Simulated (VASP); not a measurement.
# TiO2 (Pbcn) in VASP: notebook, part 2 of 2

VASP 6.6.1.

### 3 Electric field gradients, PBE

File INCAR:

```
SYSTEM = TiO2
  PREC = Accurate
  ENCUT = 520
  EDIFF = 1E-8
  ISMEAR = -1
  SIGMA = 0.02
  LREAL = .FALSE.
  LASPH = .TRUE.
  NELM = 120
  ALGO = Normal
  ISIF = 2
  LWAVE = .FALSE.
  LCHARG = .FALSE.
  GGA = PE
  LEFG = .TRUE.
  NBANDS = 60
  GGA_COMPAT = .FALSE.
```

File KPOINTS:

```
regular mesh
0
G
  5 4 4
  0 0 0
```

File POSCAR:

```
TiO2
1.0
    4.5453495500      0.0000000000      0.0000000000
    0.0000000000      5.5196194400      0.0000000000
    0.0000000000      0.0000000000      4.9091968600
Ti O
4 8
Direct
    0.5000000000      0.6729909300      0.7500000000
    0.0000000000      0.8270090700      0.2500000000
    0.5000000000      0.3270090700      0.2500000000
    0.0000000000      0.1729909300      0.7500000000
    0.7285493800      0.6182753600      0.0813509200
    0.2285493800      0.8817246400      0.9186490800
    0.7714506200      0.8817246400      0.5813509200
    0.2714506200      0.6182753600      0.4186490800
    0.7285493800      0.3817246400      0.5813509200
    0.2285493800      0.1182753600      0.4186490800
    0.7714506200      0.1182753600      0.0813509200
    0.2714506200      0.3817246400      0.9186490800
```

Potentials or basis: VASP PAW PBE potentials, release 64 (Ti_sv, O).

Started as:

```console
$ cat potpaw_PBE.64/Ti_sv/POTCAR potpaw_PBE.64/O/POTCAR > POTCAR
$ mpirun -np 1 vasp_std > vasp.out
```

OUTCAR:

```text
SYSTEM = TiO2
   PREC = Accurate
   ENCUT = 520
   EDIFF = 1E-8
   ISMEAR = -1
   LREAL = .FALSE.
   LASPH = .TRUE.
   NELM = 120
   ISIF = 2
   GGA = PE

 ion  position               nearest neighbor table
   1  0.500  0.673  0.750-   6 1.88   7 1.88   5 1.95   8 1.95   9 2.09  12 2.09
   2  0.000  0.827  0.250-   5 1.88   8 1.88   7 1.95   6 1.95  10 2.09  11 2.09
   3  0.500  0.327  0.250-  10 1.88  11 1.88   9 1.95  12 1.95   5 2.09   8 2.09
   4  0.000  0.173  0.750-   9 1.88  12 1.88  11 1.95  10 1.95   6 2.09   7 2.09
   5  0.729  0.618  0.081-   2 1.88   1 1.95   3 2.09
   6  0.229  0.882  0.919-   1 1.88   2 1.95   4 2.09
   7  0.771  0.882  0.581-   1 1.88   2 1.95   4 2.09
   8  0.271  0.618  0.419-   2 1.88   1 1.95   3 2.09
   9  0.729  0.382  0.581-   4 1.88   3 1.95   1 2.09
  10  0.229  0.118  0.419-   3 1.88   4 1.95   2 2.09
  11  0.771  0.118  0.081-   3 1.88   4 1.95   2 2.09
  12  0.271  0.382  0.919-   4 1.88   3 1.95   1 2.09

  LATTYP: Found a simple orthorhombic cell.
 ALAT       =     4.5453495500
 B/A-ratio  =     1.0800482572
 C/A-ratio  =     1.2143443269

  Lattice vectors:

 A1 = (  -4.5453495500,   0.0000000000,   0.0000000000)
 A2 = (   0.0000000000,   0.0000000000,   4.9091968600)
 A3 = (   0.0000000000,   5.5196194400,   0.0000000000)
[... 1765 lines left out ...]
   2     -13.711    25.767   -12.055    -0.000    -3.423    -0.000
   3     -13.711    25.767   -12.055    -0.000     3.423     0.000
   4     -13.711    25.767   -12.055    -0.000    -3.423    -0.000
   5      -5.071     0.798     4.274    22.114     7.052    -2.157
   6      -5.071     0.798     4.274   -22.114    -7.052    -2.157
   7      -5.071     0.798     4.274    22.114    -7.052     2.157
   8      -5.071     0.798     4.274   -22.114     7.052     2.157
   9      -5.071     0.798     4.274   -22.114     7.052     2.157
  10      -5.071     0.798     4.274    22.114    -7.052     2.157
  11      -5.071     0.798     4.274   -22.114    -7.052    -2.157
  12      -5.071     0.798     4.274    22.114     7.052    -2.157
---------------------------------------------------------------------

 Electric field gradients after diagonalization (V/A^2)
 (convention: |V_zz| > |V_xx| > |V_yy|)
----------------------------------------------------------------------
 ion       V_xx      V_yy      V_zz     asymmetry (V_yy - V_xx)/ V_zz
----------------------------------------------------------------------
   1     -16.405    -9.362    25.767       0.273
   2     -16.405    -9.362    25.767       0.273
   3     -16.405    -9.362    25.767       0.273
   4     -16.405    -9.362    25.767       0.273
   5      20.761     5.189   -25.951       0.600
   6      20.761     5.189   -25.951       0.600
   7      20.761     5.189   -25.951       0.600
   8      20.761     5.189   -25.951       0.600
   9      20.761     5.189   -25.951       0.600
  10      20.761     5.189   -25.951       0.600
  11      20.761     5.189   -25.951       0.600
  12      20.761     5.189   -25.951       0.600
----------------------------------------------------------------------

           NMR quadrupolar parameters

 Cq : quadrupolar parameter    Cq=e*Q*V_zz/h
 eta: asymmetry parameters     (V_yy - V_xx)/ V_zz
 Q  : nuclear electric quadrupole moment in mb (millibarn)
----------------------------------------------------------------------
 ion       Cq(MHz)       eta       Q (mb)
----------------------------------------------------------------------
   1       0.062       0.273       1.000
   2       0.062       0.273       1.000
   3       0.062       0.273       1.000
   4       0.062       0.273       1.000
   5      -0.063       0.600       1.000
   6      -0.063       0.600       1.000
   7      -0.063       0.600       1.000
   8      -0.063       0.600       1.000
   9      -0.063       0.600       1.000
  10      -0.063       0.600       1.000
  11      -0.063       0.600       1.000
  12      -0.063       0.600       1.000
----------------------------------------------------------------------
```

OSZICAR:

```text
N       E                     dE             d eps       ncg     rms          rms(c)
DAV:   1     0.152561244502E+04    0.15256E+04   -0.47726E+04  3248   0.192E+03
DAV:   2     0.179319911823E+03   -0.13463E+04   -0.12743E+04  3268   0.597E+02
[... 12 lines left out ...]
DAV:  15    -0.107360822812E+03   -0.11696E-05   -0.18629E-05  4300   0.304E-02    0.510E-03
DAV:  16    -0.107360822527E+03    0.28452E-06   -0.88301E-07  4464   0.604E-03    0.179E-03
DAV:  17    -0.107360822651E+03   -0.12376E-06   -0.11743E-07  3332   0.183E-03    0.915E-04
DAV:  18    -0.107360822744E+03   -0.93576E-07   -0.31488E-08  2608   0.150E-03    0.199E-04
DAV:  19    -0.107360822728E+03    0.16264E-07   -0.46073E-09  1740   0.481E-04    0.830E-05
DAV:  20    -0.107360822730E+03   -0.13351E-08   -0.12856E-09  1680   0.201E-04
   1 F= -.10736082E+03 E0= -.10736082E+03  d E =-.403621E-14
```

stdout:

```text
POSCAR found type information on POSCAR TiO
 POSCAR found :  2 types and      12 ions
 scaLAPACK will be used
 LDA part: xc-table for (Slater+PW92), standard interpolation
 POSCAR, INCAR and KPOINTS ok, starting setup
 FFT: planning ... GRIDC
 FFT: planning ... GRID_SOFT
 FFT: planning ... GRID
 WAVECAR not read
 entering main loop
ion   1

ion   2

ion   3

ion   4

ion   5
     0.0000293    -4.9144509     0.4653640    -0.9591486    -0.1211247     0.9930541
     0.0000403    -4.9144508     0.4653640    -0.9591486    -0.1211246     0.9930541
     0.0000555    -4.9144508     0.4653640    -0.9591486    -0.1211246     0.9930541
     0.0000765    -4.9144506     0.4653640    -0.9591485    -0.1211246     0.9930540
[... 72 lines left out ...]
ion  12
     0.0000293    -4.9144509     0.4653640    -0.9591486    -0.1211247     0.9930541
     0.0000403    -4.9144508     0.4653640    -0.9591486    -0.1211246     0.9930541
     0.0000555    -4.9144508     0.4653640    -0.9591486    -0.1211246     0.9930541
     0.0000765    -4.9144506     0.4653640    -0.9591485    -0.1211246     0.9930540

     0.0000293   -17.7756042     2.0162630    -3.2072487    -3.7905474     2.8857111
     0.0000403   -17.7756009     2.0162626    -3.2072482    -3.7905465     2.8857106
     0.0000555   -17.7755953     2.0162619    -3.2072472    -3.7905449     2.8857098
     0.0000765   -17.7755860     2.0162608    -3.2072456    -3.7905422     2.8857084
```

Run time: 5.8 min. Hardware: 1 thread of Oxide Virtual Turin-like, shared host; peak memory 0.27 GiB.

Results:

| Property | Result |
| --- | --- |
| Free energy | -107.3608 eV |
| Pressure | 4.8 GPa |
| Largest force | 0.086 eV/Å |
| Band gap on the k mesh | 2.60 eV (least direct gap 2.65 eV) |
| Largest electric field gradient by atom | Ti +25.8; O -26.0 V/Å² |

Forces in eV/Å, atoms in the order of the input:
```
Ti   0.000  0.086  0.000
Ti   0.000 -0.086  0.000
Ti   0.000 -0.086  0.000
Ti   0.000  0.086  0.000
O    0.045  0.011  0.006
O    0.045 -0.011 -0.006
O   -0.045 -0.011  0.006
O   -0.045  0.011 -0.006
O    0.045 -0.011  0.006
O    0.045  0.011 -0.006
O   -0.045  0.011  0.006
O   -0.045 -0.011 -0.006
```

Levels at points of the mesh, in eV from the valence-band top:
| k point | band 44 | band 45 | band 46 | band 47 | band 48 | band 49 | band 50 | band 51 | band 52 | band 53 |
| --- | --- | --- | --- | --- | --- | --- | --- | --- | --- | --- |
| (0.00, 0.00, 0.00) | -0.55 | -0.53 | -0.43 | -0.03 | 0.00 | 2.65 | 2.66 | 2.79 | 2.81 | 2.82 |
| (0.00, 0.50, 0.00) | -1.32 | -1.21 | -1.21 | -0.15 | -0.15 | 2.77 | 2.77 | 3.19 | 3.19 | 3.28 |
| (0.00, 0.00, 0.50) | -1.05 | -0.45 | -0.45 | -0.31 | -0.31 | 2.60 | 2.60 | 3.01 | 3.01 | 3.50 |
| (0.00, 0.50, 0.50) | -1.70 | -0.45 | -0.45 | -0.45 | -0.45 | 2.89 | 2.89 | 2.89 | 2.89 | 3.67 |

Electric field gradients, principal values (V/Å²):
```
atom   least   middle  greatest (by size)
1 Ti  -9.362  -16.405              25.767
2 Ti  -9.362  -16.405              25.767
3 Ti  -9.362  -16.405              25.767
4 Ti  -9.362  -16.405              25.767
 5 O   5.189   20.761             -25.951
 6 O   5.189   20.761             -25.951
 7 O   5.189   20.761             -25.951
 8 O   5.189   20.761             -25.951
 9 O   5.189   20.761             -25.951
10 O   5.189   20.761             -25.951
11 O   5.189   20.761             -25.951
12 O   5.189   20.761             -25.951
```

Caveat: the cell stands under pressure; without QUAD_EFG the Cq values of the log hold for a quadrupole moment of 1 mb, not for the nuclei. A k mesh can miss the band edges.

### 4 Electric field gradients, PBE

File INCAR:

```
SYSTEM = TiO2
  ALGO = Normal
  EDIFF = 1E-8
  ENCUT = 520
  GGA = PE
  GGA_COMPAT = .False.
  ISIF = 2
  ISMEAR = 1
  LASPH = .True.
  LCHARG = .False.
  LEFG = .True.
  LREAL = .False.
  LWAVE = .False.
  NBANDS = 60
  NELM = 120
  PREC = Accurate
  SIGMA = 0.025
```

File KPOINTS:

```
k-points
0
Gamma
  6 5 5
  0 0 0
```

POSCAR is that of step 3.

Potentials or basis: VASP PAW PBE potentials, release 64 (Ti_sv, O).

Started as:

```console
$ cat potpaw_PBE.64/Ti_sv/POTCAR potpaw_PBE.64/O/POTCAR > POTCAR
$ mpirun -np 1 vasp_std > vasp.out
```

OUTCAR:

```text
SYSTEM = TiO2
   EDIFF = 1E-8
   ENCUT = 520
   GGA = PE
   ISIF = 2
   ISMEAR = 1
   LASPH = .True.
   LREAL = .False.
   NELM = 120
   PREC = Accurate

 ion  position               nearest neighbor table
   1  0.500  0.673  0.750-   6 1.88   7 1.88   5 1.95   8 1.95   9 2.09  12 2.09
   2  0.000  0.827  0.250-   5 1.88   8 1.88   7 1.95   6 1.95  10 2.09  11 2.09
   3  0.500  0.327  0.250-  10 1.88  11 1.88   9 1.95  12 1.95   5 2.09   8 2.09
   4  0.000  0.173  0.750-   9 1.88  12 1.88  11 1.95  10 1.95   6 2.09   7 2.09
   5  0.729  0.618  0.081-   2 1.88   1 1.95   3 2.09
   6  0.229  0.882  0.919-   1 1.88   2 1.95   4 2.09
   7  0.771  0.882  0.581-   1 1.88   2 1.95   4 2.09
   8  0.271  0.618  0.419-   2 1.88   1 1.95   3 2.09
   9  0.729  0.382  0.581-   4 1.88   3 1.95   1 2.09
  10  0.229  0.118  0.419-   3 1.88   4 1.95   2 2.09
  11  0.771  0.118  0.081-   3 1.88   4 1.95   2 2.09
  12  0.271  0.382  0.919-   4 1.88   3 1.95   1 2.09
[... 1795 lines left out ...]
   1     -16.404    -9.362    25.766       0.273
   2     -16.404    -9.362    25.766       0.273
   3     -16.404    -9.362    25.766       0.273
   4     -16.404    -9.362    25.766       0.273
   5      20.762     5.185   -25.947       0.600
   6      20.762     5.185   -25.947       0.600
   7      20.762     5.185   -25.947       0.600
   8      20.762     5.185   -25.947       0.600
   9      20.762     5.185   -25.947       0.600
  10      20.762     5.185   -25.947       0.600
  11      20.762     5.185   -25.947       0.600
  12      20.762     5.185   -25.947       0.600
----------------------------------------------------------------------

           NMR quadrupolar parameters

 Cq : quadrupolar parameter    Cq=e*Q*V_zz/h
 eta: asymmetry parameters     (V_yy - V_xx)/ V_zz
 Q  : nuclear electric quadrupole moment in mb (millibarn)
----------------------------------------------------------------------
 ion       Cq(MHz)       eta       Q (mb)
----------------------------------------------------------------------
   1       0.062       0.273       1.000
   2       0.062       0.273       1.000
   3       0.062       0.273       1.000
   4       0.062       0.273       1.000
   5      -0.063       0.600       1.000
   6      -0.063       0.600       1.000
   7      -0.063       0.600       1.000
   8      -0.063       0.600       1.000
   9      -0.063       0.600       1.000
  10      -0.063       0.600       1.000
  11      -0.063       0.600       1.000
  12      -0.063       0.600       1.000
----------------------------------------------------------------------
```

OSZICAR:

```text
N       E                     dE             d eps       ncg     rms          rms(c)
DAV:   1     0.152578254047E+04    0.15258E+04   -0.47472E+04  4320   0.192E+03
DAV:   2     0.180928127956E+03   -0.13449E+04   -0.12736E+04  4380   0.597E+02
DAV:   3    -0.118879919642E+03   -0.29981E+03   -0.28939E+03  5508   0.244E+02
[... 11 lines left out ...]
DAV:  15    -0.107360874830E+03   -0.13171E-05   -0.17177E-05  5756   0.291E-02    0.472E-03
DAV:  16    -0.107360874509E+03    0.32083E-06   -0.10864E-06  6224   0.622E-03    0.149E-03
DAV:  17    -0.107360874566E+03   -0.57087E-07   -0.89690E-08  4420   0.163E-03    0.106E-03
DAV:  18    -0.107360874633E+03   -0.66650E-07   -0.42868E-08  3988   0.177E-03    0.156E-04
DAV:  19    -0.107360874624E+03    0.80963E-08   -0.41808E-09  2280   0.403E-04
   1 F= -.10736087E+03 E0= -.10736087E+03  d E =0.123722E-25
```

stdout:

```text
POSCAR found type information on POSCAR TiO
 POSCAR found :  2 types and      12 ions
 scaLAPACK will be used
 LDA part: xc-table for (Slater+PW92), standard interpolation
 POSCAR, INCAR and KPOINTS ok, starting setup
 FFT: planning ... GRIDC
 FFT: planning ... GRID_SOFT
 FFT: planning ... GRID
 WAVECAR not read
 entering main loop
ion   1

ion   2

ion   3

ion   4

ion   5
     0.0000293    -4.9137659     0.4646378    -0.9585945    -0.1210758     0.9929734
     0.0000403    -4.9137659     0.4646378    -0.9585945    -0.1210757     0.9929734
     0.0000555    -4.9137658     0.4646378    -0.9585945    -0.1210757     0.9929733
     0.0000765    -4.9137657     0.4646378    -0.9585944    -0.1210757     0.9929733
[... 72 lines left out ...]
ion  12
     0.0000293    -4.9137659     0.4646378    -0.9585945    -0.1210758     0.9929734
     0.0000403    -4.9137659     0.4646378    -0.9585945    -0.1210757     0.9929734
     0.0000555    -4.9137658     0.4646378    -0.9585945    -0.1210757     0.9929733
     0.0000765    -4.9137657     0.4646378    -0.9585944    -0.1210757     0.9929733

     0.0000293   -17.7737795     2.0141855    -3.2055492    -3.7905382     2.8853806
     0.0000403   -17.7737762     2.0141851    -3.2055486    -3.7905372     2.8853801
     0.0000555   -17.7737706     2.0141844    -3.2055476    -3.7905356     2.8853793
     0.0000765   -17.7737613     2.0141833    -3.2055460    -3.7905329     2.8853779
```

Run time: 10 min. Hardware: 1 thread of Oxide Virtual Turin-like, shared host; peak memory 0.3 GiB.

What came out:

- Free energy: -107.3609 eV
- Pressure: 4.8 GPa
- Largest force: 0.086 eV/Å
- Band gap on the k mesh: 2.63 eV (least direct gap 2.65 eV)
- Largest electric field gradient by atom: Ti +25.8; O -25.9 V/Å²

Forces on the atoms (eV/Å):
```
Ti   0.000  0.086  0.000
Ti   0.000 -0.086  0.000
Ti   0.000 -0.086  0.000
Ti   0.000  0.086  0.000
O    0.045  0.011  0.006
O    0.045 -0.011 -0.006
O   -0.045 -0.011  0.006
O   -0.045  0.011 -0.006
O    0.045 -0.011  0.006
O    0.045  0.011 -0.006
O   -0.045  0.011  0.006
O   -0.045 -0.011 -0.006
```

Electric field gradients, principal values (V/Å²):
```csv
atom,least,middle,greatest (by size)
1 Ti,-9.362,-16.404,25.766
2 Ti,-9.362,-16.404,25.766
3 Ti,-9.362,-16.404,25.766
4 Ti,-9.362,-16.404,25.766
5 O,5.185,20.762,-25.947
6 O,5.185,20.762,-25.947
7 O,5.185,20.762,-25.947
8 O,5.185,20.762,-25.947
9 O,5.185,20.762,-25.947
10 O,5.185,20.762,-25.947
11 O,5.185,20.762,-25.947
12 O,5.185,20.762,-25.947
```

Caveat: the cell stands under pressure; without QUAD_EFG the Cq values of the log hold for a quadrupole moment of 1 mb, not for the nuclei.

### 5 Summary

| k mesh | smearing | gap on the mesh (eV) | pressure (GPa) | largest force (eV/Å) |
| --- | --- | --- | --- | --- |
| 5 × 4 × 4 | fermi-dirac 0.025 eV | 2.60 | 4.8 | 0.09 |
| 5 × 4 × 4 | fermi-dirac 0.02 eV | 2.60 | 4.8 | 0.09 |
| 6 × 5 × 5 | methfessel-paxton 0.025 eV | 2.63 | 4.8 | 0.09 |

Alike in all rows: task electric field gradients; level PBE; potentials or basis VASP PAW PBE potentials, release 64 (Ti_sv, O); no spin polarisation; cell as given; cutoff (eV) 520.

Caveats: the cell stands under pressure.

Absolute energies hang on the potentials; compare differences alone.
